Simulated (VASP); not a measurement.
# RbMoO3 (Pm-3m) in VASP: single point with LDA

Aim: the single point of RbMoO3 with LDA.

Program: VASP 6.6.1. These are calculated values, not measurements. Logs are shortened: lines on timing, memory, paths and dates and some standing lists are left out, and cuts for length are marked.

## 1. The cell of the first run

The structure is cubic, space group Pm-3m (No. 221). Conventional cell: a = 4.053 Å, b = 4.053 Å, c = 4.053 Å, α = 90.00°, β = 90.00°, γ = 90.00°. Rb (site symmetry m-3m) has 12 O at 2.87 Å and 8 Mo at 3.51 Å within 3.8 Å. Within 2.7 Å of Mo (site symmetry m-3m) lie 6 O at 2.03 Å. O (site symmetry 4/mmm) has 2 Mo at 2.03 Å within 2.7 Å.

## 2. Single point, LDA

File INCAR:

```
  PREC = Accurate
  ENCUT = 600
  EDIFF = 1E-6
  ISMEAR = -1
  SIGMA = 0.1
  LREAL = F
  LASPH = T
  NELM = 120
  ALGO = Normal
  ISIF = 2
  LWAVE = F
  LCHARG = F
  GGA = CA
  NBANDS = 28
  GGA_COMPAT = F
```

File KPOINTS:

```
Automatic mesh
0
Gamma
  6 6 6
```

File POSCAR:

```
RbMoO3
1.0
    4.0529190000      0.0000000000      0.0000000000
    0.0000000000      4.0529190000      0.0000000000
    0.0000000000      0.0000000000      4.0529190000
Rb Mo O
1 1 3
Direct
    0.5000000000      0.5000000000      0.5000000000
    0.0000000000      0.0000000000      0.0000000000
    0.5000000000      0.0000000000      0.0000000000
    0.0000000000      0.5000000000      0.0000000000
    0.0000000000      0.0000000000      0.5000000000
```

Potentials or basis: VASP PAW LDA potentials, release 64 (Rb_sv, Mo_sv, O).

Launch:

```bash
$ cat potpaw_LDA.64/Rb_sv/POTCAR potpaw_LDA.64/Mo_sv/POTCAR potpaw_LDA.64/O/POTCAR > POTCAR
$ mpirun -np 1 vasp_std > vasp.out
```

OUTCAR:

```text
PREC = Accurate
   ENCUT = 600
   EDIFF = 1E-6
   ISMEAR = -1
   LREAL = F
   LASPH = T
   NELM = 120
   ISIF = 2
   GGA = CA

 ion  position               nearest neighbor table
   1  0.500  0.500  0.500-   3 2.87   4 2.87   5 2.87   3 2.87   4 2.87   3 2.87   5 2.87   3 2.87
                             4 2.87   5 2.87   4 2.87   5 2.87   2 3.51   2 3.51   2 3.51   2 3.51
   2  0.000  0.000  0.000-   3 2.03   4 2.03   5 2.03   5 2.03   4 2.03   3 2.03   1 3.51   1 3.51
                             1 3.51   1 3.51   1 3.51   1 3.51   1 3.51   1 3.51
   3  0.500  0.000  0.000-   2 2.03   2 2.03   1 2.87   1 2.87   1 2.87   1 2.87
   4  0.000  0.500  0.000-   2 2.03   2 2.03   1 2.87   1 2.87   1 2.87   1 2.87
   5  0.000  0.000  0.500-   2 2.03   2 2.03   1 2.87   1 2.87   1 2.87   1 2.87

  LATTYP: Found a simple cubic cell.
 ALAT       =     4.0529190000

  Lattice vectors:

 A1 = (   4.0529190000,   0.0000000000,   0.0000000000)
 A2 = (   0.0000000000,   4.0529190000,   0.0000000000)
 A3 = (   0.0000000000,   0.0000000000,   4.0529190000)

Analysis of symmetry for initial positions (statically):
=====================================================================
 Subroutine PRICEL returns:
 Original cell was already a primitive cell.

 Routine SETGRP: Setting up the symmetry group for a
 simple cubic supercell.

 Subroutine GETGRP returns: Found 48 space group operations
 (whereof 48 operations were pure point group operations)
 out of a pool of 48 trial point group operations.

The static configuration has the point symmetry O_h .

Analysis of symmetry for dynamics (positions and initial velocities):
=====================================================================
 Subroutine PRICEL returns:
 Original cell was already a primitive cell.

 Routine SETGRP: Setting up the symmetry group for a
 simple cubic supercell.

 Subroutine GETGRP returns: Found 48 space group operations
 (whereof 48 operations were pure point group operations)
 out of a pool of 48 trial point group operations.

The dynamic configuration has the point symmetry O_h .

 Subroutine INISYM returns: Found 48 space group operations
 (whereof 48 operations are pure point group operations),
 and found     1 'primitive' translations

----------------------------------------------------------------------------------------

                                     Primitive cell

  volume of cell :      66.5739

  direct lattice vectors                    reciprocal lattice vectors
     4.052919000  0.000000000  0.000000000     0.246735748  0.000000000  0.000000000
     0.000000000  4.052919000  0.000000000     0.000000000  0.246735748  0.000000000
     0.000000000  0.000000000  4.052919000     0.000000000  0.000000000  0.246735748

  length of vectors
     4.052919000  4.052919000  4.052919000     0.246735748  0.246735748  0.246735748

  position of ions in fractional coordinates (direct lattice)
     0.500000000  0.500000000  0.500000000
     0.000000000  0.000000000  0.000000000
     0.500000000  0.000000000  0.000000000
     0.000000000  0.500000000  0.000000000
     0.000000000  0.000000000  0.500000000

  ion indices of the primitive-cell ions
   primitive index   ion index
                 1           1
                 2           2
                 3           3
                 4           4
                 5           5

----------------------------------------------------------------------------------------

 KPOINTS: Automatic mesh

Automatic generation of k-mesh.
 Grid dimensions read from file:
 generate k-points for:    6    6    6

 Generating k-lattice:

  Cartesian coordinates                     Fractional coordinates (reciprocal lattice)
     0.041122625  0.000000000  0.000000000     0.166666667  0.000000000  0.000000000
     0.000000000  0.041122625  0.000000000     0.000000000  0.166666667  0.000000000
     0.000000000  0.000000000  0.041122625     0.000000000  0.000000000  0.166666667

  Length of vectors
     0.041122625  0.041122625  0.041122625

  Shift w.r.t. Gamma in fractional coordinates (k-lattice)
     0.000000000  0.000000000  0.000000000

 Subroutine IBZKPT returns following result:
 ===========================================

 Found     20 irreducible k-points:

 Following reciprocal coordinates:
            Coordinates               Weight
  0.000000  0.000000  0.000000      1.000000
  0.166667  0.000000  0.000000      6.000000
  0.333333  0.000000  0.000000      6.000000
  0.500000  0.000000  0.000000      3.000000
  0.166667  0.166667  0.000000     12.000000
  0.333333  0.166667  0.000000     24.000000
[... 12 lines left out ...]
  0.500000  0.500000  0.333333      6.000000
  0.500000  0.500000  0.500000      1.000000
   k-points           NKPTS =     20   k-points in BZ     NKDIM =     20   number of bands    NBANDS=     28
   number of dos      NEDOS =    301   number of ions     NIONS =      5
   total plane-waves  NPLWV =  32768
   dimension x,y,z NGX =    32 NGY =   32 NGZ =   32
   dimension x,y,z NGXF=    64 NGYF=   64 NGZF=   64
   ions per type =               1   1   3
   NGX,Y,Z   is equivalent  to a cutoff of  13.13, 13.13, 13.13 a.u.
   NGXF,Y,Z  is equivalent  to a cutoff of  26.25, 26.25, 26.25 a.u.
 SYSTEM =  unknown system
   PREC   = accura    normal or accurate (medium, high low for compatibility)
   ISTART =      0    job   : 0-new  1-cont  2-samecut
   ICHARG =      2    charge: 1-file 2-atom 10-const
   ISPIN  =      1    spin polarized calculation?
   LNONCOLLINEAR =      F non collinear calculations
   LSORBIT =      F    spin-orbit coupling
   LASPH  =      T    aspherical Exc in radial PAW
   ENCUT  =  600.0 eV  44.10 Ry    6.64 a.u.   8.09  8.09  8.09*2*pi/ulx,y,z
   NELM   =    120;   NELMIN=  2; NELMDL= -5     # of ELM steps
   EDIFF  = 0.1E-05   stopping-criterion for ELM
   LREAL  =      F    real-space projection
   EDIFFG = 0.1E-04   stopping-criterion for IOM
   NSW    =      0    number of steps for IOM
   IBRION =     -1    ionic relax: 0-MD 1-quasi-New 2-CG
   NFREE  =      0    steps in history (QN), initial steepest desc. (CG)
   ISIF   =      2    stress and relaxation
   ISYM   =      2    0-nonsym 1-usesym 2-fastsym
   POTIM  = 0.5000    time-step for ionic-motion
   TEBEG  =    0.0;   TEEND  =   0.0 temperature during run
   PSTRESS=    0.0 pullay stress
   NELECT =      41.0000    total number of electrons
   NUPDOWN=      -1.0000    fix difference up-down
   EMIN   =  10.00;   EMAX   =-10.00  energy-range for DOS
   EFERMI =   0.00;   METHOD = LEGACY
   ISMEAR =    -1;   SIGMA  =   0.10  broadening in eV -4-tet -1-fermi 0-gaus
   EFERMI_NEDOS =   21; number of points for ismear=-14 and -15
   IALGO  =     38    algorithm
   IMIX   =      4    mixing-type and parameters
     AMIX     =   0.40;   BMIX     =  1.00
     AMIX_MAG =   1.60;   BMIX_MAG =  1.00
  volume/ion in A,a.u.               =      13.31        89.85
  Fermi-wavevector in a.u.,A,eV,Ry     =   1.392841  2.632088 26.395383  1.940006
  Thomas-Fermi vector in A             =   2.516545
   LORBIT       =      0    0 simple, 1 ext, 2 COOP (PROOUT), +10 PAW based schemes
   GGA     = CA    functional components
   LHFCALC =     F    Hartree Fock is set to
   AEXX    =    0.0000 exact exchange contribution
   IVDW    =     0    specifies the selected vdW correction
   LEPSILON=     F    determine dielectric tensor
   LRPA    =     F    only Hartree local field effects (RPA)
 non-spin polarized calculation
  energy-cutoff  :      600.00
  volume of cell :       66.57
 maximum number of plane-waves:      2272
   NGX = 17   NGY = 17   NGZ = 17

 number of electron      41.0000021 magnetization

 Free energy of the ion-electron system (eV)
  ---------------------------------------------------
  ext. energy  EPLUGINS =         0.00000000
  ---------------------------------------------------
  free energy    TOTEN  =       -40.63424635 eV

  energy without entropy =      -40.58682198  energy(sigma->0) =      -40.61053417

 E-fermi :   4.2684     XC(G=0): -11.4565

 val. band max:        4.2362685184   @ k =   0.1667   0.1667   0.1667
 cond. band min:       4.3161223606   @ k =   0.1667   0.1667   0.0000
 fundamental gap:      0.0798538422
 Fermi energy:         4.2684276211

 k-point     1 :       0.0000    0.0000    0.0000
  band No.  band energies     occupation
      1     -58.1456      2.00000
      2     -32.3617      2.00000
      3     -32.3617      2.00000
      4     -32.3617      2.00000
      5     -20.7362      2.00000
      6     -14.1660      2.00000
[... 20 lines left out ...]
     27      10.3660      0.00000
     28      10.3660      0.00000

 k-point     2 :       0.1667    0.0000    0.0000
  band No.  band energies     occupation
      1     -58.1454      2.00000
      2     -32.3746      2.00000
      3     -32.3612      2.00000
      4     -32.3612      2.00000
      5     -20.7185      2.00000
      6     -14.1380      2.00000
[... 20 lines left out ...]
     27      10.7388      0.00000
     28      10.8592      0.00000

 k-point     3 :       0.3333    0.0000    0.0000
  band No.  band energies     occupation
      1     -58.1450      2.00000
      2     -32.4003      2.00000
      3     -32.3602      2.00000
      4     -32.3602      2.00000
      5     -20.6828      2.00000
      6     -14.1643      2.00000
[... 20 lines left out ...]
     27      11.5335      0.00000
     28      12.4109      0.00000

 k-point     4 :       0.5000    0.0000    0.0000
  band No.  band energies     occupation
      1     -58.1448      2.00000
      2     -32.4130      2.00000
      3     -32.3597      2.00000
      4     -32.3597      2.00000
      5     -20.6647      2.00000
      6     -14.1950      2.00000
[... 454 lines left out ...]
     27      12.2116      0.00000
     28      12.2175      0.00000

 k-point    19 :       0.5000    0.5000    0.3333
  band No.  band energies     occupation
      1     -58.1434      2.00000
      2     -32.4087      2.00000
      3     -32.4087      2.00000
      4     -32.3956      2.00000
      5     -20.5976      2.00000
      6     -13.2759      2.00000
[... 20 lines left out ...]
     27      11.9319      0.00000
     28      11.9319      0.00000

 k-point    20 :       0.5000    0.5000    0.5000
  band No.  band energies     occupation
      1     -58.1432      2.00000
      2     -32.4082      2.00000
      3     -32.4082      2.00000
      4     -32.4082      2.00000
      5     -20.5888      2.00000
      6     -13.0488      2.00000
[... 20 lines left out ...]
     27      11.4365      0.00000
     28      11.4365      0.00000

------------------------ aborting loop because EDIFF is reached ----------------------------------------

  FORCE on cell =-STRESS in cart. coord.  units (eV):
  Direction    XX          YY          ZZ          XY          YZ          ZX
  --------------------------------------------------------------------------------------
  -------------------------------------------------------------------------------------
  Total       -7.1326346     -7.1326346     -7.1326346      0.0000000     -0.0000000     -0.0000000
  in kB     -171.6551300   -171.6551300   -171.6551300      0.0000000     -0.0000000     -0.0000000
  external PRESSURE =    -171.6551300 kB  Pullay stress =       0.0000000 kB

 VOLUME and BASIS-vectors are now :
 -----------------------------------------------------------------------------
  energy-cutoff  :      600.00
  volume of cell :       66.57
      direct lattice vectors                 reciprocal lattice vectors
     4.052919000  0.000000000  0.000000000     0.246735748  0.000000000  0.000000000
     0.000000000  4.052919000  0.000000000     0.000000000  0.246735748  0.000000000
     0.000000000  0.000000000  4.052919000     0.000000000  0.000000000  0.246735748

 POSITION                                       TOTAL-FORCE (eV/Angst)
 -----------------------------------------------------------------------------------
      2.02646      2.02646      2.02646         0.000000      0.000000      0.000000
      0.00000      0.00000      0.00000         0.000000      0.000000      0.000000
      2.02646      0.00000      0.00000         0.000000      0.000000      0.000000
      0.00000      2.02646      0.00000         0.000000      0.000000      0.000000
      0.00000      0.00000      2.02646         0.000000      0.000000      0.000000
 -----------------------------------------------------------------------------------
    total drift:                                0.000000      0.000000     -0.000000

  FREE ENERGIE OF THE ION-ELECTRON SYSTEM (eV)
  ---------------------------------------------------
  free  energy   TOTEN  =       -40.6342463519 eV

  energy  without entropy=      -40.5868219793  energy(sigma->0) =      -40.61053417
```

It took 26 s on 1 thread of Intel Xeon (Emerald Rapids), shared host; peak memory 0.18 GiB.

What came out:

| Property | Result |
| --- | --- |
| Free energy | -40.6342 eV |
| Pressure | -17.2 GPa |
| Band gap on the k mesh | zero (an odd number of electrons rules out a gap without spin polarisation) |

Caveat: the cell stands under tension; an odd number of electrons without spin polarisation forces a metal; a magnetic or distorted state may lie lower.

The gap in the log of VASP goes by the Fermi energy; the results here count the filled bands.